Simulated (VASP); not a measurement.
# BeZnSe (P6mm) in VASP: single point with PBE

Aim: the single point of BeZnSe with PBE.

Program: VASP 6.6.1. These are calculated values, not measurements. Logs are shortened: lines on timing, memory, paths and dates and some standing lists are left out, and cuts for length are marked.

## (1) The cell of the first run

It takes space group P6mm (No. 183, hexagonal). Conventional cell: a = 4.560 Å, b = 4.560 Å, c = 5.737 Å, α = 90.00°, β = 90.00°, γ = 120.00°. Within 3.1 Å of Be (site symmetry 3m) lie 1 Se at 2.32 Å and 3 Be at 2.63 Å and 3 Zn at 2.64 Å. Within 3.3 Å of Zn (site symmetry 6mm) lie 2 Zn at 2.49 to 3.25 Å and 6 Se at 2.75 Å. Within 3.3 Å of Zn (site symmetry 6mm) lie 2 Zn at 2.49 to 3.25 Å and 6 Be at 2.64 Å. Se (site symmetry 3m) has 1 Be at 2.32 Å and 3 Se at 2.63 Å and 3 Zn at 2.75 Å within 3.1 Å.

The cell was generated, and may not be a known phase.

## (2) Single point, PBE

Contents of INCAR:

```
ALGO = Normal ; EDIFF = 1E-6
ENCUT = 600 ; GGA = PE
GGA_COMPAT = F ; ISIF = 2
ISMEAR = 0 ; LASPH = T
LCHARG = F ; LREAL = F
LWAVE = F ; NBANDS = 29
NELM = 120 ; PREC = Accurate
SIGMA = 0.2
```

Contents of KPOINTS:

```
k-points
0
Gamma
  4 4 3
```

Contents of POSCAR:

```
BeZnSe
1.0
    4.5604958233     -0.0000000028      0.0000000000
   -2.2802479092      3.9495052383      0.0000000000
    0.0000000000      0.0000000000      5.7367363110
Be Zn Se
2 2 2
Direct
    0.3333333333      0.6666666667      0.5571466373
    0.6666666667      0.3333333333      0.5571466373
    0.0000000000      0.0000000000      1.0160007699
    0.0000000000      0.0000000000      0.5821630454
    0.3333333333      0.6666666667      0.1529741100
    0.6666666667      0.3333333333      0.1529741100
```

Potentials or basis: VASP PAW PBE potentials, release 64 (Be, Zn, Se).

Launch:

```
cat potpaw_PBE.64/Be/POTCAR potpaw_PBE.64/Zn/POTCAR potpaw_PBE.64/Se/POTCAR > POTCAR
mpirun -np 1 vasp_std > vasp.out
```

OUTCAR:

```text
EDIFF = 1E-6
   ENCUT = 600
   GGA = PE
   ISIF = 2
   ISMEAR = 0
   LASPH = T
   LREAL = F
   NELM = 120
   PREC = Accurate

 ion  position               nearest neighbor table
   1  0.333  0.667  0.557-   5 2.32   4 2.64   4 2.64   4 2.64
   2  0.667  0.333  0.557-   6 2.32   4 2.64   4 2.64   4 2.64
   3  0.000  0.000  0.016-   4 2.49   5 2.75   6 2.75   6 2.75   5 2.75   6 2.75   5 2.75
   4  0.000  0.000  0.582-   3 2.49   2 2.64   1 2.64   2 2.64   1 2.64   2 2.64   1 2.64
   5  0.333  0.667  0.153-   1 2.32   6 2.63   6 2.63   6 2.63   3 2.75   3 2.75   3 2.75
   6  0.667  0.333  0.153-   2 2.32   5 2.63   5 2.63   5 2.63   3 2.75   3 2.75   3 2.75

  LATTYP: Found a hexagonal cell.
 ALAT       =     4.5604958233
 C/A-ratio  =     1.2579194310

  Lattice vectors:

 A1 = (   4.5604958233,  -0.0000000028,   0.0000000000)
 A2 = (  -2.2802479092,   3.9495052383,   0.0000000000)
 A3 = (   0.0000000000,   0.0000000000,   5.7367363110)

Analysis of symmetry for initial positions (statically):
=====================================================================
 Subroutine PRICEL returns:
 Original cell was already a primitive cell.

 Routine SETGRP: Setting up the symmetry group for a
 hexagonal supercell.

 Subroutine GETGRP returns: Found 12 space group operations
 (whereof 12 operations were pure point group operations)
 out of a pool of 24 trial point group operations.

The static configuration has the point symmetry C_6v.

Analysis of symmetry for dynamics (positions and initial velocities):
=====================================================================
 Subroutine PRICEL returns:
 Original cell was already a primitive cell.

 Routine SETGRP: Setting up the symmetry group for a
 hexagonal supercell.

 Subroutine GETGRP returns: Found 12 space group operations
 (whereof 12 operations were pure point group operations)
 out of a pool of 24 trial point group operations.

The dynamic configuration has the point symmetry C_6v.

 Subroutine INISYM returns: Found 12 space group operations
 (whereof 12 operations are pure point group operations),
 and found     1 'primitive' translations

----------------------------------------------------------------------------------------

                                     Primitive cell

  volume of cell :     103.3284

  direct lattice vectors                    reciprocal lattice vectors
     4.560495823 -0.000000003  0.000000000     0.219274403  0.126598136  0.000000000
    -2.280247909  3.949505238  0.000000000     0.000000000  0.253196271  0.000000000
     0.000000000  0.000000000  5.736736311     0.000000000  0.000000000  0.174315141

  length of vectors
     4.560495823  4.560495823  5.736736311     0.253196271  0.253196271  0.174315141

  position of ions in fractional coordinates (direct lattice)
     0.333333333  0.666666667  0.557146637
     0.666666667  0.333333333  0.557146637
     0.000000000  0.000000000  0.016000770
     0.000000000  0.000000000  0.582163045
     0.333333333  0.666666667  0.152974110
     0.666666667  0.333333333  0.152974110

  ion indices of the primitive-cell ions
   primitive index   ion index
                 1           1
                 2           2
                 3           3
                 4           4
                 5           5
                 6           6

----------------------------------------------------------------------------------------

 KPOINTS: k-points

Automatic generation of k-mesh.
 Grid dimensions read from file:
 generate k-points for:    4    4    3

 Generating k-lattice:

  Cartesian coordinates                     Fractional coordinates (reciprocal lattice)
     0.054818601  0.031649534  0.000000000     0.250000000  0.000000000  0.000000000
     0.000000000  0.063299068  0.000000000     0.000000000  0.250000000  0.000000000
     0.000000000  0.000000000  0.058105047     0.000000000  0.000000000  0.333333333

  Length of vectors
     0.063299068  0.063299068  0.058105047

  Shift w.r.t. Gamma in fractional coordinates (k-lattice)
     0.000000000  0.000000000  0.000000000

 Subroutine IBZKPT returns following result:
 ===========================================

 Found      8 irreducible k-points:

 Following reciprocal coordinates:
            Coordinates               Weight
  0.000000  0.000000  0.000000      1.000000
  0.250000  0.000000  0.000000      6.000000
  0.500000  0.000000  0.000000      3.000000
  0.250000  0.250000  0.000000      6.000000
  0.000000  0.000000  0.333333      2.000000
  0.250000  0.000000  0.333333     12.000000
  0.500000  0.000000  0.333333      6.000000
  0.250000  0.250000  0.333333     12.000000
   k-points           NKPTS =      8   k-points in BZ     NKDIM =      8   number of bands    NBANDS=     29
   number of dos      NEDOS =    301   number of ions     NIONS =      6
   total plane-waves  NPLWV =  62208
   dimension x,y,z NGX =    36 NGY =   36 NGZ =   48
   dimension x,y,z NGXF=    72 NGYF=   72 NGZF=   96
   ions per type =               2   2   2
   NGX,Y,Z   is equivalent  to a cutoff of  13.12, 13.12, 13.91 a.u.
   NGXF,Y,Z  is equivalent  to a cutoff of  26.25, 26.25, 27.82 a.u.
 SYSTEM =  unknown system
   PREC   = accura    normal or accurate (medium, high low for compatibility)
   ISTART =      0    job   : 0-new  1-cont  2-samecut
   ICHARG =      2    charge: 1-file 2-atom 10-const
   ISPIN  =      1    spin polarized calculation?
   LNONCOLLINEAR =      F non collinear calculations
   LSORBIT =      F    spin-orbit coupling
   LASPH  =      T    aspherical Exc in radial PAW
   ENCUT  =  600.0 eV  44.10 Ry    6.64 a.u.   9.11  9.11 11.46*2*pi/ulx,y,z
   NELM   =    120;   NELMIN=  2; NELMDL= -5     # of ELM steps
   EDIFF  = 0.1E-05   stopping-criterion for ELM
   LREAL  =      F    real-space projection
   EDIFFG = 0.1E-04   stopping-criterion for IOM
   NSW    =      0    number of steps for IOM
   IBRION =     -1    ionic relax: 0-MD 1-quasi-New 2-CG
   NFREE  =      0    steps in history (QN), initial steepest desc. (CG)
   ISIF   =      2    stress and relaxation
   ISYM   =      2    0-nonsym 1-usesym 2-fastsym
   POTIM  = 0.5000    time-step for ionic-motion
   TEBEG  =    0.0;   TEEND  =   0.0 temperature during run
   PSTRESS=    0.0 pullay stress
   NELECT =      40.0000    total number of electrons
   NUPDOWN=      -1.0000    fix difference up-down
   EMIN   =  10.00;   EMAX   =-10.00  energy-range for DOS
   EFERMI =   0.00;   METHOD = LEGACY
   ISMEAR =     0;   SIGMA  =   0.20  broadening in eV -4-tet -1-fermi 0-gaus
   EFERMI_NEDOS =   21; number of points for ismear=-14 and -15
   IALGO  =     38    algorithm
   IMIX   =      4    mixing-type and parameters
     AMIX     =   0.40;   BMIX     =  1.00
     AMIX_MAG =   1.60;   BMIX_MAG =  1.00
  volume/ion in A,a.u.               =      17.22       116.22
  Fermi-wavevector in a.u.,A,eV,Ry     =   1.193131  2.254691 19.368745  1.423563
  Thomas-Fermi vector in A             =   2.329153
   LORBIT       =      0    0 simple, 1 ext, 2 COOP (PROOUT), +10 PAW based schemes
   GGA     = PE    functional components
   LHFCALC =     F    Hartree Fock is set to
   AEXX    =    0.0000 exact exchange contribution
   IVDW    =     0    specifies the selected vdW correction
   LEPSILON=     F    determine dielectric tensor
   LRPA    =     F    only Hartree local field effects (RPA)
 non-spin polarized calculation
 Gauss-broadening in eV      SIGMA  =   0.20
  energy-cutoff  :      600.00
  volume of cell :      103.33
 maximum number of plane-waves:      3457
   NGX = 19   NGY = 19   NGZ = 23

 number of electron      40.0000022 magnetization

 Free energy of the ion-electron system (eV)
  ---------------------------------------------------
  ext. energy  EPLUGINS =         0.00000000
  ---------------------------------------------------
  free energy    TOTEN  =       -14.03759314 eV

  energy without entropy =      -13.99411004  energy(sigma->0) =      -14.01585159

 E-fermi :   3.5018     XC(G=0): -10.0679

 val. band max:        3.3260229053   @ k =   0.2500   0.2500   0.0000
 cond. band min:       3.5394850029   @ k =   0.2500   0.0000   0.3333
 fundamental gap:      0.2134620977
 Fermi energy:         3.5018172959

 k-point     1 :       0.0000    0.0000    0.0000
  band No.  band energies     occupation
      1     -12.4186      2.00000
      2      -7.4109      2.00000
      3      -4.0261      2.00000
      4      -3.9719      2.00000
      5      -3.9719      2.00000
      6      -3.6956      2.00000
[... 21 lines left out ...]
     28       9.3662      0.00000
     29      10.3477      0.00000

 k-point     2 :       0.2500    0.0000    0.0000
  band No.  band energies     occupation
      1     -11.9869      2.00000
      2      -8.5634      2.00000
      3      -3.9674      2.00000
      4      -3.9281      2.00000
      5      -3.7454      2.00000
      6      -3.6739      2.00000
[... 21 lines left out ...]
     28       9.6343      0.00000
     29      10.3216      0.00000

 k-point     3 :       0.5000    0.0000    0.0000
  band No.  band energies     occupation
      1     -11.1826      2.00000
      2      -9.8769      2.00000
      3      -3.9360      2.00000
      4      -3.8912      2.00000
      5      -3.6765      2.00000
      6      -3.5985      2.00000
[... 21 lines left out ...]
     28      10.9984      0.00000
     29      11.2244      0.00000

 k-point     4 :       0.2500    0.2500    0.0000
  band No.  band energies     occupation
      1     -11.2209      2.00000
      2      -9.7863      2.00000
      3      -4.2619      2.00000
      4      -3.9328      2.00000
      5      -3.7244      2.00000
      6      -3.6016      2.00000
[... 21 lines left out ...]
     28      10.2918      0.00000
     29      11.5351      0.00000

 k-point     5 :       0.0000    0.0000    0.3333
  band No.  band energies     occupation
      1     -12.4066      2.00000
      2      -7.4116      2.00000
      3      -4.1300      2.00000
      4      -3.9571      2.00000
      5      -3.9571      2.00000
      6      -3.7035      2.00000
[... 21 lines left out ...]
     28      10.8874      0.00000
     29      11.7358      0.00000

 k-point     6 :       0.2500    0.0000    0.3333
  band No.  band energies     occupation
      1     -11.9765      2.00000
      2      -8.5596      2.00000
      3      -3.9090      2.00000
      4      -3.9047      2.00000
      5      -3.7060      2.00000
      6      -3.6478      2.00000
[... 21 lines left out ...]
     28      10.0049      0.00000
     29      10.0476      0.00000

 k-point     7 :       0.5000    0.0000    0.3333
  band No.  band energies     occupation
      1     -11.1765      2.00000
      2      -9.8677      2.00000
      3      -3.8487      2.00000
      4      -3.8341      2.00000
      5      -3.6431      2.00000
      6      -3.5962      2.00000
[... 21 lines left out ...]
     28      10.8137      0.00000
     29      11.3131      0.00000

 k-point     8 :       0.2500    0.2500    0.3333
  band No.  band energies     occupation
      1     -11.2134      2.00000
      2      -9.7811      2.00000
      3      -4.1793      2.00000
      4      -3.8031      2.00000
      5      -3.6920      2.00000
      6      -3.5829      2.00000
[... 21 lines left out ...]
     28      10.6488      0.00000
     29      11.0848      0.00000

------------------------ aborting loop because EDIFF is reached ----------------------------------------

  FORCE on cell =-STRESS in cart. coord.  units (eV):
  Direction    XX          YY          ZZ          XY          YZ          ZX
  --------------------------------------------------------------------------------------
  -------------------------------------------------------------------------------------
  Total        0.0455126      0.0455126      0.1440471      0.0000000     -0.0000000      0.0000000
  in kB        0.7057038      0.7057038      2.2335488      0.0000000     -0.0000000      0.0000000
  external PRESSURE =       1.2149855 kB  Pullay stress =       0.0000000 kB

 VOLUME and BASIS-vectors are now :
 -----------------------------------------------------------------------------
  energy-cutoff  :      600.00
  volume of cell :      103.33
      direct lattice vectors                 reciprocal lattice vectors
     4.560495823 -0.000000003  0.000000000     0.219274403  0.126598136  0.000000000
    -2.280247909  3.949505238  0.000000000     0.000000000  0.253196271  0.000000000
     0.000000000  0.000000000  5.736736311     0.000000000  0.000000000  0.174315141

 POSITION                                       TOTAL-FORCE (eV/Angst)
 -----------------------------------------------------------------------------------
      0.00000      2.63300      3.19620         0.000000     -0.000000      0.013984
      2.28025      1.31650      3.19620        -0.000000      0.000000      0.013984
      0.00000      0.00000      0.09179         0.000000     -0.000000      0.028104
      0.00000      0.00000      3.33972        -0.000000     -0.000000     -0.033203
      0.00000      2.63300      0.87757        -0.000000      0.000000     -0.011434
      2.28025      1.31650      0.87757         0.000000      0.000000     -0.011434
 -----------------------------------------------------------------------------------
    total drift:                               -0.000000     -0.000000      0.000149

  FREE ENERGIE OF THE ION-ELECTRON SYSTEM (eV)
  ---------------------------------------------------
  free  energy   TOTEN  =       -14.0375931424 eV

  energy  without entropy=      -13.9941100359  energy(sigma->0) =      -14.01585159
```

It took 54 s on 1 thread of Intel Xeon 8481C, shared host; peak memory 0.24 GiB.

Results:

* Free energy: -14.0376 eV
* Pressure: 0.1 GPa
* Largest force: 0.033 eV/Å
* Band gap on the k mesh: zero (bands 20 and 21 overlap by 0.63 eV)

Forces in eV/Å, atoms in the order of the input:
```
Be   0.000  0.000  0.014
Be   0.000  0.000  0.014
Zn   0.000  0.000  0.028
Zn   0.000  0.000 -0.033
Se   0.000  0.000 -0.011
Se   0.000  0.000 -0.011
```

Caveat: the k points lie up to 0.40 Å⁻¹ apart, too coarse for converged energies and pressures of a metal; semilocal functionals underestimate gaps, and a narrow one can read as zero.

The gap in the log of VASP goes by the Fermi energy; the results here count the filled bands.